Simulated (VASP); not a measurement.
Here is a VASP 6.6.1 calculation.

Contents of INCAR:

```
PREC = Accurate
ENCUT = 600
EDIFF = 1E-7
ISMEAR = -1
SIGMA = 0.1
LREAL = False
LASPH = True
NELM = 120
ALGO = Normal
ISIF = 3
LWAVE = False
LCHARG = False
IBRION = 2
NSW = 80
EDIFFG = -0.01
GGA_COMPAT = False
NELMIN = 4
```

KPOINTS

```
regular mesh
0
Gamma
  5 5 5
```

The input POSCAR:

```
Os
1.0
    4.8192990678      0.0000000000      0.0000000000
    0.0000000000      4.8192990678      0.0000000000
    0.0000000000      0.0000000000      4.8192990678
Os
8
Direct
    0.0000000000      0.0000000000      0.0000000000
    0.5000000000      0.5000000000      0.5000000000
    0.2500000000      0.0000000000      0.5000000000
    0.7500000000      0.0000000000      0.5000000000
    0.5000000000      0.2500000000      0.0000000000
    0.5000000000      0.7500000000      0.0000000000
    0.0000000000      0.5000000000      0.2500000000
    0.0000000000      0.5000000000      0.7500000000
```

Potentials or basis: VASP PAW LDA potentials, release 64 (Os).

Run with:

```console
$ cat potpaw_LDA.64/Os/POTCAR > POTCAR
$ mpirun -np 1 vasp_std > vasp.out
```

Estimate the band gap on the k mesh.

zero (bands 32 and 33 overlap by 0.59 eV).

Estimate the relaxed cell.

a = 4.845 Å, b = 4.845 Å, c = 4.845 Å, α = 90.00°, β = 90.00°, γ = 90.00°.

Final structure:
```yaml
crystal:
  lattice:
    - [4.84510, 0.00000, 0.00000]
    - [0.00000, 4.84510, 0.00000]
    - [0.00000, 0.00000, 4.84510]
  atoms:
    - { symbol: Os, position: [0.00000, 0.00000, 0.00000] }
    - { symbol: Os, position: [0.50000, 0.50000, 0.50000] }
    - { symbol: Os, position: [0.25000, 0.00000, 0.50000] }
    - { symbol: Os, position: [0.75000, 0.00000, 0.50000] }
    - { symbol: Os, position: [0.50000, 0.25000, 0.00000] }
    - { symbol: Os, position: [0.50000, 0.75000, 0.00000] }
    - { symbol: Os, position: [0.00000, 0.50000, 0.25000] }
    - { symbol: Os, position: [0.00000, 0.50000, 0.75000] }
```

Caveat: spin-orbit coupling is left out, which moves the levels of the heavy elements.

Cost: the LDA cell relaxation behind this (8 atoms in its input) took 3 min of wall time on one MPI rank of Intel Xeon (Emerald Rapids). The host was shared with other jobs.
